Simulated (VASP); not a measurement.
# HfTiTe4 (C2/m) in VASP: a series of runs

HfTiTe4 is run at these levels: PBEsol, r2SCAN+rVV10; tasks: single point.

Everything below comes from runs of VASP 6.6.1. Logs are shortened: lines on timing, memory, paths and dates and some standing lists are left out, and cuts for length are marked.

**1. The cell of the first run**

The structure is monoclinic, space group C2/m (No. 12). Conventional cell: a = 14.591 Å, b = 3.799 Å, c = 6.558 Å, α = 90.00°, β = 116.50°, γ = 90.00°. Within 3.8 Å of Hf (site symmetry 2/m) lie 6 Te at 2.83 to 2.84 Å and 4 Ti at 3.79 Å and 2 Hf at 3.80 Å. Within 3.8 Å of Ti (site symmetry 2/m) lie 6 Te at 2.77 Å and 4 Hf at 3.79 Å and 2 Ti at 3.80 Å. Within 4.2 Å of Te (site symmetry m) lie 2 Ti at 2.77 Å and 1 Hf at 2.83 Å and 12 Te at 3.70 to 4.13 Å. Within 3.9 Å of Te (site symmetry m) lie 1 Ti at 2.77 Å and 2 Hf at 2.84 Å and 9 Te at 3.68 to 3.88 Å.

**2. Single point, PBEsol**

Contents of INCAR:

```
PREC = Accurate ; ENCUT = 500
EDIFF = 1E-6 ; ISMEAR = -1
SIGMA = 0.03 ; LREAL = False
LASPH = True ; NELM = 120
ALGO = Normal ; ISIF = 2
LWAVE = False ; LCHARG = True
GGA = PS ; LELF = True
LVHAR = True ; NBANDS = 32
GGA_COMPAT = False
```

Contents of KPOINTS:

```
regular mesh
0
Gamma
  6 6 4
```

Contents of POSCAR:

```
HfTiTe4
1.0
    7.2908682339     -1.8996821488      0.2598193192
    7.2908682339      1.8996821488      0.2598193192
   -3.1329791789      0.0000000000      5.7608215441
Hf Ti Te
1 1 4
Direct
    0.5000000000      0.5000000000      0.5000000000
    0.0000000000      0.0000000000      0.0000000000
    0.6326205361      0.6326205361      0.2905086051
    0.1355783218      0.1355783218      0.8096754262
    0.3673794639      0.3673794639      0.7094913949
    0.8644216782      0.8644216782      0.1903245738
```

Potentials or basis: VASP PAW PBE potentials, release 64 (Hf_pv, Ti_sv, Te).

Command:

```console
> cat potpaw_PBE.64/Hf_pv/POTCAR potpaw_PBE.64/Ti_sv/POTCAR potpaw_PBE.64/Te/POTCAR > POTCAR
> mpirun -np 1 vasp_std > vasp.out
```

OUTCAR:

```text
PREC = Accurate
   ENCUT = 500
   EDIFF = 1E-6
   ISMEAR = -1
   LREAL = False
   LASPH = True
   NELM = 120
   ISIF = 2
   GGA = PS

 ion  position               nearest neighbor table
   1  0.500  0.500  0.500-   3 2.83   5 2.83   4 2.84   4 2.84   6 2.84   6 2.84
   2  0.000  0.000  0.000-   4 2.77   6 2.77   3 2.77   3 2.77   5 2.77   5 2.77
   3  0.633  0.633  0.291-   2 2.77   2 2.77   1 2.83
   4  0.136  0.136  0.810-   2 2.77   1 2.84   1 2.84   6 3.68   6 3.68
   5  0.367  0.367  0.709-   2 2.77   2 2.77   1 2.83
   6  0.864  0.864  0.190-   2 2.77   1 2.84   1 2.84   4 3.68   4 3.68

  LATTYP: Found a base centered monoclinic cell.
 ALAT       =    14.5909925204
 B/A-ratio  =     0.2603910798
 C/A-ratio  =     0.4494306021
 COS(beta)  =    -0.4461709437

  Lattice vectors:

 A1 = (   7.2908682339,  -1.8996821488,   0.2598193192)
 A2 = (   7.2908682339,   1.8996821488,   0.2598193192)
 A3 = (  -3.1329791789,   0.0000000000,   5.7608215441)

Analysis of symmetry for initial positions (statically):
=====================================================================
 Subroutine PRICEL returns:
 Original cell was already a primitive cell.

 Routine SETGRP: Setting up the symmetry group for a
 base centered monoclinic supercell.

 Subroutine GETGRP returns: Found  4 space group operations
 (whereof  4 operations were pure point group operations)
 out of a pool of  4 trial point group operations.

The static configuration has the point symmetry C_2h.

Analysis of symmetry for dynamics (positions and initial velocities):
=====================================================================
 Subroutine PRICEL returns:
 Original cell was already a primitive cell.

 Routine SETGRP: Setting up the symmetry group for a
 base centered monoclinic supercell.

 Subroutine GETGRP returns: Found  4 space group operations
 (whereof  4 operations were pure point group operations)
 out of a pool of  4 trial point group operations.

The dynamic configuration has the point symmetry C_2h.

 Subroutine INISYM returns: Found  4 space group operations
 (whereof  4 operations are pure point group operations),
 and found     1 'primitive' translations

----------------------------------------------------------------------------------------

                                     Primitive cell

  volume of cell :     162.6713

  direct lattice vectors                    reciprocal lattice vectors
     7.290868234 -1.899682149  0.259819319     0.067275112 -0.263201926  0.036587060
     7.290868234  1.899682149  0.259819319     0.067275112  0.263201926  0.036587060
    -3.132979179  0.000000000  5.760821544    -0.006068361  0.000000000  0.170286120

  length of vectors
     7.538770321  7.538770321  6.557638554     0.274116412  0.274116412  0.170394213

  position of ions in fractional coordinates (direct lattice)
     0.500000000  0.500000000  0.500000000
     0.000000000  0.000000000  0.000000000
     0.632620536  0.632620536  0.290508605
     0.135578322  0.135578322  0.809675426
     0.367379464  0.367379464  0.709491395
     0.864421678  0.864421678  0.190324574

  ion indices of the primitive-cell ions
   primitive index   ion index
                 1           1
                 2           2
                 3           3
                 4           4
                 5           5
                 6           6

----------------------------------------------------------------------------------------

 KPOINTS: regular mesh

Automatic generation of k-mesh.
 Grid dimensions read from file:
 generate k-points for:    6    6    4

 Generating k-lattice:

  Cartesian coordinates                     Fractional coordinates (reciprocal lattice)
     0.011212519 -0.043866988  0.006097843     0.166666667  0.000000000  0.000000000
     0.011212519  0.043866988  0.006097843     0.000000000  0.166666667  0.000000000
    -0.001517090  0.000000000  0.042571530     0.000000000  0.000000000  0.250000000

  Length of vectors
     0.045686069  0.045686069  0.042598553

  Shift w.r.t. Gamma in fractional coordinates (k-lattice)
     0.000000000  0.000000000  0.000000000

 Subroutine IBZKPT returns following result:
 ===========================================

 Found     47 irreducible k-points:

 Following reciprocal coordinates:
            Coordinates               Weight
  0.000000  0.000000  0.000000      1.000000
  0.166667 -0.000000 -0.000000      4.000000
  0.333333 -0.000000 -0.000000      4.000000
  0.500000 -0.000000  0.000000      2.000000
  0.166667  0.166667 -0.000000      2.000000
  0.333333  0.166667  0.000000      4.000000
[... 16 lines left out ...]
 -0.333333  0.166667  0.250000      4.000000
 -0.166667  0.166667  0.250000      4.000000
 [... further k-points ...]
   k-points           NKPTS =     47   k-points in BZ     NKDIM =     47   number of bands    NBANDS=     32
   number of dos      NEDOS =    301   number of ions     NIONS =      6
   total plane-waves  NPLWV = 150528
   dimension x,y,z NGX =    56 NGY =   56 NGZ =   48
   dimension x,y,z NGXF=   112 NGYF=  112 NGZF=   96
   ions per type =               1   1   4
   NGX,Y,Z   is equivalent  to a cutoff of  12.35, 12.35, 12.17 a.u.
   NGXF,Y,Z  is equivalent  to a cutoff of  24.70, 24.70, 24.34 a.u.
 SYSTEM =  unknown system
   PREC   = accura    normal or accurate (medium, high low for compatibility)
   ISTART =      0    job   : 0-new  1-cont  2-samecut
   ICHARG =      2    charge: 1-file 2-atom 10-const
   ISPIN  =      1    spin polarized calculation?
   LNONCOLLINEAR =      F non collinear calculations
   LSORBIT =      F    spin-orbit coupling
   LASPH  =      T    aspherical Exc in radial PAW
   ENCUT  =  500.0 eV  36.75 Ry    6.06 a.u.  13.74 13.74 11.96*2*pi/ulx,y,z
   NELM   =    120;   NELMIN=  2; NELMDL= -5     # of ELM steps
   EDIFF  = 0.1E-05   stopping-criterion for ELM
   LREAL  =      F    real-space projection
[... 7 lines left out ...]
   TEBEG  =    0.0;   TEEND  =   0.0 temperature during run
   PSTRESS=    0.0 pullay stress
   NELECT =      46.0000    total number of electrons
   NUPDOWN=      -1.0000    fix difference up-down
   EMIN   =  10.00;   EMAX   =-10.00  energy-range for DOS
   EFERMI =   0.00;   METHOD = LEGACY
   ISMEAR =    -1;   SIGMA  =   0.03  broadening in eV -4-tet -1-fermi 0-gaus
   EFERMI_NEDOS =   21; number of points for ismear=-14 and -15
   IALGO  =     38    algorithm
   IMIX   =      4    mixing-type and parameters
     AMIX     =   0.40;   BMIX     =  1.00
     AMIX_MAG =   1.60;   BMIX_MAG =  1.00
  volume/ion in A,a.u.               =      27.11       182.96
  Fermi-wavevector in a.u.,A,eV,Ry     =   1.074543  2.030592 15.709867  1.154643
  Thomas-Fermi vector in A             =   2.210374
   LORBIT       =      0    0 simple, 1 ext, 2 COOP (PROOUT), +10 PAW based schemes
   GGA     = PS    functional components
   LHFCALC =     F    Hartree Fock is set to
   AEXX    =    0.0000 exact exchange contribution
   IVDW    =     0    specifies the selected vdW correction
   LEPSILON=     F    determine dielectric tensor
   LRPA    =     F    only Hartree local field effects (RPA)
 non-spin polarized calculation
  energy-cutoff  :      500.00
  volume of cell :      162.67
 maximum number of plane-waves:      4154
   NGX = 27   NGY = 27   NGZ = 23

 number of electron      46.0000001 magnetization

 Free energy of the ion-electron system (eV)
  ---------------------------------------------------
  ext. energy  EPLUGINS =         0.00000000
  ---------------------------------------------------
  free energy    TOTEN  =       -37.47772680 eV

  energy without entropy =      -37.46938114  energy(sigma->0) =      -37.47355397

 E-fermi :   6.4577     XC(G=0): -10.0840

 val. band max:        6.4549819794   @ k =  -0.1667  -0.1667   0.2500
 cond. band min:       6.4655850559   @ k =   0.5000   0.0000   0.5000
 fundamental gap:      0.0106030765
 Fermi energy:         6.4577024991

 k-point     1 :       0.0000    0.0000    0.0000
  band No.  band energies     occupation
      1     -50.8081      2.00000
      2     -27.1819      2.00000
      3     -27.1749      2.00000
      4     -27.1315      2.00000
      5     -24.6987      2.00000
      6     -24.6371      2.00000
[... 24 lines left out ...]
     31       9.7292      0.00000
     32      10.3015      0.00000

 k-point     2 :       0.1667   -0.0000   -0.0000
  band No.  band energies     occupation
      1     -50.8078      2.00000
      2     -27.1819      2.00000
      3     -27.1811      2.00000
      4     -27.1302      2.00000
      5     -24.6964      2.00000
      6     -24.6567      2.00000
[... 24 lines left out ...]
     31       9.4922      0.00000
     32      10.3704      0.00000

 k-point     3 :       0.3333   -0.0000   -0.0000
  band No.  band energies     occupation
      1     -50.8071      2.00000
      2     -27.1959      2.00000
      3     -27.1794      2.00000
      4     -27.1278      2.00000
      5     -24.6955      2.00000
      6     -24.6918      2.00000
[... 24 lines left out ...]
     31       9.3612      0.00000
     32      10.6029      0.00000

 k-point     4 :       0.5000   -0.0000    0.0000
  band No.  band energies     occupation
      1     -50.8067      2.00000
      2     -27.2029      2.00000
      3     -27.1786      2.00000
      4     -27.1266      2.00000
      5     -24.7148      2.00000
      6     -24.6896      2.00000
[... 654 lines left out ...]
     31       9.3295      0.00000
     32      10.1815      0.00000

 k-point    23 :      -0.3333    0.1667    0.2500
  band No.  band energies     occupation
      1     -50.8067      2.00000
      2     -27.2029      2.00000
      3     -27.1787      2.00000
      4     -27.1266      2.00000
      5     -24.7147      2.00000
      6     -24.6895      2.00000
[... 24 lines left out ...]
     31       9.5811      0.00000
     32      10.0907      0.00000

 k-point    24 :      -0.1667    0.1667    0.2500
  band No.  band energies     occupation
      1     -50.8071      2.00000
      2     -27.1959      2.00000
      3     -27.1794      2.00000
      4     -27.1278      2.00000
      5     -24.6954      2.00000
      6     -24.6918      2.00000
[... 24 lines left out ...]
     31       9.4380      0.00000
     32      10.4675      0.00000

 [... further k-points ...]

------------------------ aborting loop because EDIFF is reached ----------------------------------------

  FORCE on cell =-STRESS in cart. coord.  units (eV):
  Direction    XX          YY          ZZ          XY          YZ          ZX
  --------------------------------------------------------------------------------------
  -------------------------------------------------------------------------------------
  Total       -0.0243738     -0.0423536     -0.0232447      0.0000000      0.0000000      0.0050133
  in kB       -0.2400620     -0.4171480     -0.2289406      0.0000000      0.0000000      0.0493768
  external PRESSURE =      -0.2953836 kB  Pullay stress =       0.0000000 kB

 VOLUME and BASIS-vectors are now :
 -----------------------------------------------------------------------------
  energy-cutoff  :      500.00
  volume of cell :      162.67
      direct lattice vectors                 reciprocal lattice vectors
     7.290868234 -1.899682149  0.259819319     0.067275112 -0.263201926  0.036587060
     7.290868234  1.899682149  0.259819319     0.067275112  0.263201926  0.036587060
    -3.132979179  0.000000000  5.760821544    -0.006068361  0.000000000  0.170286120

 POSITION                                       TOTAL-FORCE (eV/Angst)
 -----------------------------------------------------------------------------------
      5.72438      0.00000      3.14023         0.000000      0.000000     -0.000000
      0.00000      0.00000      0.00000         0.000000     -0.000000     -0.000000
      8.31455      0.00000      2.00230         0.003266     -0.000000      0.016279
     -0.55973      0.00000      4.73485         0.013207     -0.000000     -0.008067
      3.13421      0.00000      4.27816        -0.003266     -0.000000     -0.016279
     12.00849      0.00000      1.54561        -0.013207     -0.000000      0.008067
 -----------------------------------------------------------------------------------
    total drift:                               -0.000000      0.000000      0.000000

  FREE ENERGIE OF THE ION-ELECTRON SYSTEM (eV)
  ---------------------------------------------------
  free  energy   TOTEN  =       -37.4777268049 eV

  energy  without entropy=      -37.4693811418  energy(sigma->0) =      -37.47355397
```

It took 11 min on 1 thread of Oxide Virtual Turin-like, shared host; peak memory 0.51 GiB.

Results:

* Free energy: -37.4777 eV
* Pressure: 0.0 GPa
* Largest force: 0.017 eV/Å
* Band gap on the k mesh: zero (bands 23 and 24 overlap by 0.92 eV)

Forces on the atoms (eV/Å):
```
Hf   0.000  0.000  0.000
Ti   0.000  0.000  0.000
Te   0.003  0.000  0.016
Te   0.013  0.000 -0.008
Te  -0.003  0.000 -0.016
Te  -0.013  0.000  0.008
```

Caveat: the PAW data sets were made with another functional, which shifts forces and pressure a little; spin-orbit coupling is left out, which moves the levels of the heavy elements.

**3. Single point, r2SCAN+rVV10**

This run uses another cell than the first one, of 29.07 Å³/atom.

Contents of POSCAR:

```
HfTiTe4
1.0
    7.4937984616     -1.9408454337      0.2830591848
    7.4937984616      1.9408454337      0.2830591848
   -3.2058666650      0.0000000000      5.8744297129
Hf Ti Te
1 1 4
Direct
    0.5000000000      0.5000000000      0.5000000000
    0.0000000000      0.0000000000      0.0000000000
    0.6272307639      0.6272307639      0.2858348372
    0.1300914605      0.1300914605      0.8042299748
    0.3727692361      0.3727692361      0.7141651628
    0.8699085395      0.8699085395      0.1957700252
```

Contents of INCAR.step1:

```
PREC = Accurate ; ENCUT = 550
ISMEAR = -1 ; SIGMA = 0.03
LREAL = F ; LASPH = T
NELM = 120 ; NBANDS = 32
GGA = PE ; ALGO = Normal
EDIFF = 1E-5 ; LWAVE = T
LCHARG = F ; GGA_COMPAT = F
```

Contents of INCAR.step2:

```
PREC = Accurate ; ENCUT = 550
EDIFF = 1E-6 ; ISMEAR = -1
SIGMA = 0.03 ; LREAL = F
LASPH = T ; NELM = 120
ALGO = Normal ; ISIF = 2
LWAVE = F ; LCHARG = F
METAGGA = R2SCAN ; LMIXTAU = T
LUSE_VDW = T ; IVDW_NL = 2
BPARAM = 11.95 ; CPARAM = 0.0093
NBANDS = 32 ; ISTART = 1
GGA_COMPAT = F
```

Contents of KPOINTS:

```
Automatic mesh
0
Gamma
  6 6 4
```

Potentials or basis: VASP PAW PBE potentials, release 64 (Hf_pv, Ti_sv, Te).

Command:

```console
> cat potpaw_PBE.64/Hf_pv/POTCAR potpaw_PBE.64/Ti_sv/POTCAR potpaw_PBE.64/Te/POTCAR > POTCAR
> cp INCAR.step1 INCAR
> mpirun -np 1 vasp_std > vasp.out
> cp INCAR.step2 INCAR
> mpirun -np 1 vasp_std > vasp.out
```

Wall time 66 min (1 thread of Oxide Virtual Turin-like, shared host); peak memory 1.3 GiB.

The run converged. Its results:

| Property | Result |
| --- | --- |
| Free energy | -164.0294 eV |
| Pressure | 0.2 GPa |
| Largest force | 0.026 eV/Å |
| Band gap on the k mesh | zero (bands 23 and 24 overlap by 0.67 eV) |

Forces in eV/Å, atoms in the order of the input:
```
Hf   0.000  0.000  0.000
Ti   0.000  0.000  0.000
Te   0.002  0.000  0.025
Te   0.010  0.000 -0.020
Te  -0.002  0.000 -0.025
Te  -0.010  0.000  0.020
```

Levels at points of the mesh, in eV from the Fermi level:
| k point | band 19 | band 20 | band 21 | band 22 | band 23 | band 24 | band 25 | band 26 | band 27 | band 28 |
| --- | --- | --- | --- | --- | --- | --- | --- | --- | --- | --- |
| (0.00, 0.00, 0.00) | -1.32 | -1.06 | -0.17 | 0.05 | 0.50 | 0.54 | 0.57 | 0.61 | 0.71 | 1.76 |
| (0.50, 0.00, 0.00) | -2.74 | -2.66 | -2.38 | -1.93 | -1.77 | 0.68 | 1.05 | 1.12 | 1.64 | 1.92 |
| (0.50, 0.50, 0.00) | -2.12 | -2.09 | -1.45 | 0.05 | 0.34 | 0.38 | 0.50 | 0.63 | 1.15 | 1.82 |
| (0.00, 0.00, 0.50) | -2.04 | -1.48 | -1.43 | -1.10 | -1.04 | 0.25 | 0.69 | 1.07 | 1.09 | 2.28 |
| (0.50, 0.00, 0.50) | -2.40 | -2.20 | -1.41 | -1.30 | -0.98 | -0.17 | 0.09 | 1.06 | 1.72 | 2.03 |
| (0.50, 0.50, 0.50) | -2.15 | -0.83 | -0.80 | -0.78 | -0.68 | 0.12 | 0.48 | 1.21 | 1.43 | 1.99 |

Caveat: the PAW data sets were made with another functional, which shifts forces and pressure a little; spin-orbit coupling is left out, which moves the levels of the heavy elements.

The gap in the log of VASP goes by the Fermi energy; the results here count the filled bands.